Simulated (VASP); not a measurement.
# Ga23N24 (a cell with a defect): single point with PBE

System: Ga23N24 (a cell with a defect).

```
Ga N
1.0
     6.36000    0.00000    0.00000
    -4.77000    8.26188    0.00000
     0.00000    0.00000   10.33200
Ga N
23 24
Direct
  0.16616 0.22168 0.49489
  0.16785 0.55023 0.99759
  0.16669 0.55526 0.50015
  0.17258 0.89905 0.99680
  0.16791 0.88971 0.50063
  0.66218 0.21618 0.99507
  0.66571 0.22055 0.50062
  0.65931 0.55152 0.99723
  0.66669 0.55547 0.49982
  0.67114 0.89464 0.99586
  0.66612 0.88905 0.50046
  0.33142 0.11413 0.24433
  0.33241 0.11346 0.75765
  0.32997 0.43967 0.24470
  0.33073 0.44101 0.75534
  0.33296 0.77773 0.24711
  0.33321 0.77789 0.75437
  0.83967 0.11346 0.24360
  0.83732 0.11282 0.75765
  0.83212 0.44253 0.24693
  0.83317 0.44348 0.75114
  0.83399 0.77832 0.24718
  0.83244 0.77663 0.75242
  0.16683 0.22228 0.20357
  0.16607 0.22185 0.68364
  0.16612 0.55555 0.18861
  0.16604 0.55600 0.68713
  0.16695 0.88874 0.18844
  0.16563 0.88808 0.68776
  0.66658 0.22179 0.18767
  0.66768 0.22312 0.68692
  0.66821 0.55622 0.18827
  0.66776 0.55511 0.68688
  0.66510 0.88748 0.18775
  0.66569 0.88725 0.68778
  0.33524 0.10935 0.43819
  0.33762 0.11105 0.93739
  0.33607 0.44780 0.43833
  0.34471 0.45842 0.93434
  0.33241 0.77717 0.43718
  0.32686 0.77502 0.94123
  0.82850 0.10872 0.43783
  0.82423 0.10734 0.93735
  0.83310 0.44398 0.43683
  0.83329 0.44417 0.93851
  0.83402 0.77812 0.43723
  0.83686 0.77871 0.93963
```

This cell differs from its parent crystal: atoms taken out, then relaxed in part.

```yaml
Program: VASP 6.6.1
Task: single point
Functional: PBE
Potentials_or_basis: VASP PAW PBE potentials, release 64 (Ga_d, N)
Cutoff: 520 eV
k_mesh: 4 × 3 × 2
Occupations: fermi-dirac, width 0.01 eV
Spin: no spin polarisation
Dipole_correction: no
Charge: -3
Further_INCAR_settings: LREAL = Auto; ALGO = Normal; EDIFF = 1e-06; NBANDS = 238; NELECT = 422.0
```

```yaml
Largest_force: 0.038 eV/Å
```

Forces on the atoms (eV/Å):
```
Ga   0.001 -0.006 -0.009
Ga   0.026 -0.012 -0.017
Ga   0.004 -0.002  0.005
Ga   0.000  0.030 -0.014
Ga   0.001  0.004  0.008
Ga  -0.001 -0.018 -0.016
Ga  -0.001 -0.004  0.008
Ga  -0.026 -0.016 -0.016
Ga  -0.003 -0.002  0.004
Ga   0.001  0.028 -0.012
Ga  -0.001  0.004  0.007
Ga  -0.023  0.017 -0.019
Ga  -0.001  0.003  0.032
Ga   0.000 -0.033 -0.019
Ga   0.000 -0.003  0.035
Ga   0.000 -0.001  0.004
Ga  -0.001  0.003  0.004
Ga   0.022  0.017 -0.021
Ga   0.003  0.005  0.032
Ga   0.000 -0.005  0.002
Ga   0.000 -0.004  0.007
Ga   0.001  0.001  0.004
Ga  -0.002  0.002  0.004
N    0.001 -0.001  0.018
N    0.000  0.003 -0.016
N   -0.005  0.004  0.007
N   -0.003 -0.001 -0.011
N    0.003 -0.007  0.008
N   -0.001 -0.003 -0.012
N   -0.001  0.001  0.009
N    0.000  0.004 -0.017
N    0.005  0.007  0.007
N    0.002  0.001 -0.010
N   -0.003 -0.008  0.008
N    0.001 -0.004 -0.012
N    0.009 -0.005  0.005
N    0.006 -0.009 -0.006
N    0.000  0.013  0.005
N   -0.001  0.018 -0.003
N   -0.001 -0.002 -0.001
N   -0.006 -0.011  0.005
N   -0.009 -0.005  0.006
N   -0.005 -0.008 -0.006
N    0.000  0.002 -0.003
N    0.001  0.009  0.005
N    0.001 -0.002 -0.002
N    0.005 -0.005  0.004
```

Levels at points of the mesh, in eV from the Fermi level:
```tsv
k point	band 208	band 209	band 210	band 211	band 212	band 213	band 214	band 215
(0.00, 0.00, 0.00)	-1.86	-1.18	-0.80	-0.26	0.27	2.30	2.47	2.60
(0.50, 0.00, 0.00)	-1.86	-1.38	-1.11	-0.65	2.50	2.64	3.07	3.17
(0.00, 0.00, 0.50)	-1.93	-1.34	-0.79	-0.26	1.31	1.59	2.43	2.47
(0.50, 0.00, 0.50)	-1.96	-1.41	-1.05	-0.64	2.48	2.60	2.76	2.83
```

It took 3.5 min on 1 × NVIDIA H100 80GB with 1 thread of Intel Xeon 8481C (shared host), peak memory 2.1 GiB.

Caveat: the cell carries a net charge on a neutralising background, which shifts energy and pressure; the cell differs from its parent crystal (atoms taken out, then relaxed in part); the cell is charged against a uniform background, so pressure and absolute levels hang on convention.
